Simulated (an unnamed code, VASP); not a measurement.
**One calculation of SnSe, two programs**

The input POSCAR:

```
SnSe
1.0
    0.0000000000      2.9727557001      2.9727557001
    2.9727557001      0.0000000000      2.9727557001
    2.9727557001      2.9727557001      0.0000000000
Sn Se
1 1
Direct
    0.0000000000      0.0000000000      0.0000000000
    0.5000000000      0.5000000000      0.5000000000
```

File INCAR.step1:

```
PREC = Accurate
ENCUT = 550
ISMEAR = 0
SIGMA = 0.02
LREAL = F
LASPH = T
NELM = 120
NBANDS = 17
GGA = PE
ALGO = Normal
EDIFF = 1E-5
LWAVE = T
LCHARG = F
GGA_COMPAT = F
```

The input INCAR.step2:

```
PREC = Accurate
ENCUT = 550
EDIFF = 1E-6
ISMEAR = 0
SIGMA = 0.02
LREAL = F
LASPH = T
NELM = 120
ALGO = Normal
ISIF = 2
LWAVE = F
LCHARG = F
METAGGA = R2SCAN
LMIXTAU = T
NBANDS = 17
ISTART = 1
GGA_COMPAT = F
```

Contents of KPOINTS:

```
regular mesh
0
Gamma
  8 8 8
```

Input for the unnamed code:

```yaml
crystal:
  lattice:
    - [0.0, 2.9727557001, 2.9727557001]
    - [2.9727557001, 0.0, 2.9727557001]
    - [2.9727557001, 2.9727557001, 0.0]
  atoms:
    - { symbol: Sn, position: [0.0, 0.0, 0.0] }
    - { symbol: Se, position: [0.5, 0.5, 0.5] }
basis:
  ecutwfc: 500
kpoints:
  mp_grid: { grid: [8, 8, 8] }
hamiltonian:
  xc: r2scan
scf:
  occupations: { method: gaussian, width: 0.02 }
output:
  forces: true
  stress: true
  eigenvalues: true
```

Alike in both runs: task single point; functional r2SCAN; k mesh 8 × 8 × 8; occupations gaussian, width 0.02 eV; no spin polarisation.

|  | VASP | unnamed code |
| --- | --- | --- |
| version | VASP 6.6.1 | unnamed code |
| potentials or method | VASP PAW PBE potentials, release 64 (Sn_d, Se) | scalar-relativistic, plane waves, PAW |
| plane-wave cutoff (eV) | 550 | 500 |
| valence electrons in the cell | 20 | 30 |

|  | VASP | unnamed code | unnamed code less VASP |
| --- | --- | --- | --- |
| gap on the k mesh at the Fermi level (eV) | 0.63 | 0.63 | 0.000 |
| least direct gap on the mesh (eV) | 0.63 | 0.63 | 0.000 |
| pressure (GPa) | 2.0 | 2.0 | -0.01 |

VASP's potentials were made for PBE, not for r2SCAN. VASP's potentials hold 20 valence electrons a cell and the unnamed code's 30, so a difference there can come from the potentials and not from the codes.

How long it took:

- unnamed code: 1.3 s of wall time on 2 threads of an Intel Xeon 6975P-C (Granite Rapids), started by `dft run input.yaml --threads 2 --pin off --max-ram 5120MiB --backend cpu --events-out ev --progress --plain --runs-dir out`.

Each run was timed once on a shared host, so it is rough. A run may also have computed things that aren't shown. The unnamed code was a development build.
